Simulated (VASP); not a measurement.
# CaO (Pm-3m) in VASP: further runs

Runs on CaO. Level: r2SCAN. Tasks: single point.

Program: VASP 6.6.1. These are calculated values, not measurements. Logs are shortened: lines on timing, memory, paths and dates and some standing lists are left out, and cuts for length are marked.

## Step 1: The cell of the first run

The structure is cubic, space group Pm-3m (No. 221). The conventional cell has a = 2.864 Å, b = 2.864 Å, c = 2.864 Å, α = 90.00°, β = 90.00°, γ = 90.00°. Within 3.3 Å of Ca (site symmetry m-3m) lie 8 O at 2.48 Å and 6 Ca at 2.86 Å. Within 3.3 Å of O (site symmetry m-3m) lie 8 Ca at 2.48 Å and 6 O at 2.86 Å.

## Step 2: Single point, r2SCAN (11.74 Å³/atom)

POSCAR

```
CaO
1.0
    2.8636755096      0.0000000000      0.0000000000
    0.0000000000      2.8636755096      0.0000000000
    0.0000000000      0.0000000000      2.8636755096
Ca O
1 1
Direct
    0.0000000000      0.0000000000      0.0000000000
    0.5000000000      0.5000000000      0.5000000000
```

INCAR.step1

```
SYSTEM = CaO
  PREC = Accurate
  ENCUT = 1480
  ISMEAR = 0
  SIGMA = 0.05
  LREAL = .FALSE.
  LASPH = .TRUE.
  NELM = 120
  NBANDS = 15
  GGA = PE
  ALGO = Normal
  EDIFF = 1E-5
  LWAVE = .TRUE.
  LCHARG = .FALSE.
  GGA_COMPAT = .FALSE.
```

INCAR.step2

```
SYSTEM = CaO
  PREC = Accurate
  ENCUT = 1480
  EDIFF = 1E-6
  ISMEAR = 0
  SIGMA = 0.05
  LREAL = .FALSE.
  LASPH = .TRUE.
  NELM = 120
  ALGO = Normal
  ISIF = 2
  LWAVE = .FALSE.
  LCHARG = .FALSE.
  METAGGA = R2SCAN
  LMIXTAU = .TRUE.
  NBANDS = 15
  ISTART = 1
  GGA_COMPAT = .FALSE.
```

KPOINTS

```
regular mesh
0
G
  8 8 8
  0 0 0
```

Potentials or basis: VASP PAW PBE potentials, release 64 (Ca_sv, O_h).

Run with:

```bash
$ cat potpaw_PBE.64/Ca_sv/POTCAR potpaw_PBE.64/O_h/POTCAR > POTCAR
$ cp INCAR.step1 INCAR
$ mpirun -np 1 vasp_std > vasp.out
$ cp INCAR.step2 INCAR
$ mpirun -np 1 vasp_std > vasp.out
```

OUTCAR:

```text
SYSTEM = CaO
   PREC = Accurate
   ENCUT = 1480
   EDIFF = 1E-6
   ISMEAR = 0
   LREAL = .FALSE.
   LASPH = .TRUE.
   NELM = 120
   ISIF = 2
   METAGGA = R2SCAN
   ISTART = 1

 ion  position               nearest neighbor table
   1  0.000  0.000  0.000-
   2  0.500  0.500  0.500-

  LATTYP: Found a simple cubic cell.
 ALAT       =     2.8636755096

  Lattice vectors:

 A1 = (   2.8636755096,   0.0000000000,   0.0000000000)
 A2 = (   0.0000000000,   2.8636755096,   0.0000000000)
 A3 = (   0.0000000000,   0.0000000000,   2.8636755096)

Analysis of symmetry for initial positions (statically):
=====================================================================
 Subroutine PRICEL returns:
 Original cell was already a primitive cell.

 Routine SETGRP: Setting up the symmetry group for a
 simple cubic supercell.

 Subroutine GETGRP returns: Found 48 space group operations
 (whereof 48 operations were pure point group operations)
 out of a pool of 48 trial point group operations.

The static configuration has the point symmetry O_h .

Analysis of symmetry for dynamics (positions and initial velocities):
=====================================================================
 Subroutine PRICEL returns:
 Original cell was already a primitive cell.

 Routine SETGRP: Setting up the symmetry group for a
 simple cubic supercell.

 Subroutine GETGRP returns: Found 48 space group operations
 (whereof 48 operations were pure point group operations)
 out of a pool of 48 trial point group operations.

The dynamic configuration has the point symmetry O_h .

 Subroutine INISYM returns: Found 48 space group operations
 (whereof 48 operations are pure point group operations),
 and found     1 'primitive' translations

----------------------------------------------------------------------------------------

                                     Primitive cell

  volume of cell :      23.4840

  direct lattice vectors                    reciprocal lattice vectors
     2.863675510  0.000000000  0.000000000     0.349201576  0.000000000  0.000000000
     0.000000000  2.863675510  0.000000000     0.000000000  0.349201576  0.000000000
     0.000000000  0.000000000  2.863675510     0.000000000  0.000000000  0.349201576

  length of vectors
     2.863675510  2.863675510  2.863675510     0.349201576  0.349201576  0.349201576

  position of ions in fractional coordinates (direct lattice)
[... 82 lines left out ...]
   NSW    =      0    number of steps for IOM
   IBRION =     -1    ionic relax: 0-MD 1-quasi-New 2-CG
   NFREE  =      0    steps in history (QN), initial steepest desc. (CG)
   ISIF   =      2    stress and relaxation
   ISYM   =      2    0-nonsym 1-usesym 2-fastsym
   POTIM  = 0.5000    time-step for ionic-motion
   TEBEG  =    0.0;   TEEND  =   0.0 temperature during run
   PSTRESS=    0.0 pullay stress
   NELECT =      16.0000    total number of electrons
   NUPDOWN=      -1.0000    fix difference up-down
   EMIN   =  10.00;   EMAX   =-10.00  energy-range for DOS
   EFERMI =   0.00;   METHOD = LEGACY
   ISMEAR =     0;   SIGMA  =   0.05  broadening in eV -4-tet -1-fermi 0-gaus
   EFERMI_NEDOS =   21; number of points for ismear=-14 and -15
   IALGO  =     38    algorithm
   IMIX   =      4    mixing-type and parameters
     AMIX     =   0.40;   BMIX     =  1.00
     AMIX_MAG =   1.60;   BMIX_MAG =  1.00
  volume/ion in A,a.u.               =      11.74        79.24
  Fermi-wavevector in a.u.,A,eV,Ry     =   1.440537  2.722220 28.234079  2.075146
  Thomas-Fermi vector in A             =   2.559270
   LORBIT       =      0    0 simple, 1 ext, 2 COOP (PROOUT), +10 PAW based schemes
   METAGGA = R2SCAN    functional components
   LHFCALC =     F    Hartree Fock is set to
   AEXX    =    0.0000 exact exchange contribution
   IVDW    =     0    specifies the selected vdW correction
   LEPSILON=     F    determine dielectric tensor
   LRPA    =     F    only Hartree local field effects (RPA)
 non-spin polarized calculation
 Gauss-broadening in eV      SIGMA  =   0.05
  energy-cutoff  :     1480.00
  volume of cell :       23.48
 maximum number of plane-waves:      3060
 NGX is ok and might be reduce to    36

 number of electron      16.0000000 magnetization

 Free energy of the ion-electron system (eV)
  ---------------------------------------------------
  ext. energy  EPLUGINS =         0.00000000
  ---------------------------------------------------
  free energy    TOTEN  =       -18.49597046 eV

  energy without entropy =      -18.49597046  energy(sigma->0) =      -18.49597046

 E-fermi :   4.7244     XC(G=0): -12.1366

 val. band max:        4.5180658461   @ k =   0.5000   0.5000   0.0000
 cond. band min:       7.7854336322   @ k =   0.0000   0.0000   0.0000
 fundamental gap:      3.2673677861
 Fermi energy:         4.7244225734

 k-point     1 :       0.0000    0.0000    0.0000
  band No.  band energies     occupation
      1     -36.1948      2.00000
      2     -15.7011      2.00000
      3     -15.7011      2.00000
      4     -15.7011      2.00000
      5     -13.0150      2.00000
      6       4.2239      2.00000
      7       4.2239      2.00000
      8       4.2239      2.00000
      9       7.7854      0.00000
     10       7.7854      0.00000
     11      11.1453      0.00000
     12      13.8355      0.00000
     13      13.8355      0.00000
     14      13.8355      0.00000
[... 401 lines left out ...]
      2     -16.8344      2.00000
      3     -16.5623      2.00000
      4     -15.6276      2.00000
      5     -12.1367      2.00000
      6       1.9281      2.00000
      7       2.2488      2.00000
      8       3.7959      2.00000
      9       9.8651      0.00000
     10      10.8160      0.00000
     11      12.2127      0.00000
     12      12.4055      0.00000
     13      14.5367      0.00000
     14      19.7675      0.00000
     15      20.0210      0.00000

 [... further k-points ...]
[... 5 lines left out ...]
  --------------------------------------------------------------------------------------
  -------------------------------------------------------------------------------------
  Total        0.9820624      0.9820624      0.9820624      0.0000000      0.0000000     -0.0000000
  in kB       67.0005290     67.0005290     67.0005290      0.0000000      0.0000000     -0.0000000
  external PRESSURE =      67.0005290 kB  Pullay stress =       0.0000000 kB

 VOLUME and BASIS-vectors are now :
 -----------------------------------------------------------------------------
  energy-cutoff  :     1480.00
  volume of cell :       23.48
      direct lattice vectors                 reciprocal lattice vectors
     2.863675510  0.000000000  0.000000000     0.349201576  0.000000000  0.000000000
     0.000000000  2.863675510  0.000000000     0.000000000  0.349201576  0.000000000
     0.000000000  0.000000000  2.863675510     0.000000000  0.000000000  0.349201576

 POSITION                                       TOTAL-FORCE (eV/Angst)
 -----------------------------------------------------------------------------------
      0.00000      0.00000      0.00000         0.000000      0.000000      0.000000
      1.43184      1.43184      1.43184         0.000000      0.000000      0.000000
 -----------------------------------------------------------------------------------
    total drift:                                0.000000      0.000000      0.000000

  FREE ENERGIE OF THE ION-ELECTRON SYSTEM (eV)
  ---------------------------------------------------
  free  energy   TOTEN  =       -18.4959704584 eV

  energy  without entropy=      -18.4959704584  energy(sigma->0) =      -18.49597046
```

It took 2 min on 1 thread of Intel Xeon Platinum 8488C (Sapphire Rapids), shared host; peak memory 0.25 GiB.

What came out:

* Free energy: -18.4960 eV
* Pressure: 6.7 GPa
* Band gap on the k mesh: 3.27 eV (least direct gap 3.56 eV)

Levels at points of the mesh, in eV from the valence-band top:
| k point | band 4 | band 5 | band 6 | band 7 | band 8 | band 9 | band 10 | band 11 | band 12 | band 13 |
| --- | --- | --- | --- | --- | --- | --- | --- | --- | --- | --- |
| (0.00, 0.00, 0.00) | -20.22 | -17.53 | -0.29 | -0.29 | -0.29 | 3.27 | 3.27 | 6.63 | 9.32 | 9.32 |
| (0.50, 0.00, 0.00) | -20.07 | -16.11 | -3.90 | -0.85 | -0.85 | 4.32 | 8.08 | 9.07 | 9.07 | 9.64 |
| (0.50, 0.50, 0.00) | -19.96 | -16.83 | -2.18 | -2.18 | 0.00 | 4.58 | 5.51 | 7.34 | 7.34 | 10.82 |
| (0.50, 0.50, 0.50) | -21.03 | -16.25 | -3.64 | -3.64 | -3.64 | 8.91 | 8.91 | 8.91 | 10.95 | 10.95 |

Caveat: the cell stands under pressure; the PAW data sets were made with another functional, which shifts forces and pressure a little. A k mesh can miss the band edges.

## Step 3: Single point, r2SCAN (11.99 Å³/atom)

This run uses another cell than the first one, of 11.99 Å³/atom.

POSCAR

```
CaO
1.0
    2.8834256200      0.0000000000      0.0000000000
    0.0000000000      2.8834256200      0.0000000000
    0.0000000000      0.0000000000      2.8834256200
Ca O
1 1
Direct
    0.0000000000      0.0000000000      0.0000000000
    0.5000000000      0.5000000000      0.5000000000
```

INCAR.step1

```
ALGO = Normal
EDIFF = 1E-5
ENCUT = 1480
GGA = PE
GGA_COMPAT = False
ISMEAR = 0
LASPH = True
LCHARG = False
LREAL = False
LWAVE = True
NBANDS = 15
NELM = 120
PREC = Accurate
SIGMA = 0.05
```

INCAR.step2

```
ALGO = Normal
EDIFF = 1E-6
ENCUT = 1480
GGA_COMPAT = False
ISIF = 2
ISMEAR = 0
ISTART = 1
LASPH = True
LCHARG = False
LMIXTAU = True
LREAL = False
LWAVE = False
METAGGA = R2SCAN
NBANDS = 15
NELM = 120
PREC = Accurate
SIGMA = 0.05
```

KPOINTS

```
k-points
0
Gamma
  8 8 8
```

Potentials or basis: VASP PAW PBE potentials, release 64 (Ca_sv, O_h).

Run with:

```bash
$ cat potpaw_PBE.64/Ca_sv/POTCAR potpaw_PBE.64/O_h/POTCAR > POTCAR
$ cp INCAR.step1 INCAR
$ mpirun -np 1 vasp_std > vasp.out
$ cp INCAR.step2 INCAR
$ mpirun -np 1 vasp_std > vasp.out
```

Run time: 64 s. Hardware: 1 thread of Intel Xeon 6975P-C (Granite Rapids), shared host; peak memory 0.26 GiB.

It converged, with:

| Quantity | Value |
| --- | --- |
| Free energy | -18.5124 eV |
| Pressure | 3.7 GPa |
| Band gap on the k mesh | 3.28 eV (least direct gap 3.57 eV) |

Levels at points of the mesh, in eV from the valence-band top:
```tsv
k point	band 4	band 5	band 6	band 7	band 8	band 9	band 10	band 11	band 12	band 13
(0.00, 0.00, 0.00)	-20.30	-17.47	-0.30	-0.30	-0.30	3.28	3.28	6.36	9.19	9.19
(0.50, 0.00, 0.00)	-20.17	-16.14	-3.84	-0.82	-0.82	4.30	7.95	8.93	8.93	9.51
(0.50, 0.50, 0.00)	-20.06	-16.78	-2.17	-2.17	0.00	4.53	5.43	7.27	7.27	10.65
(0.50, 0.50, 0.50)	-21.07	-16.23	-3.55	-3.55	-3.55	8.76	8.76	8.76	10.78	10.78
```

Caveat: the cell stands under pressure; the PAW data sets were made with another functional, which shifts forces and pressure a little. A k mesh can miss the band edges.
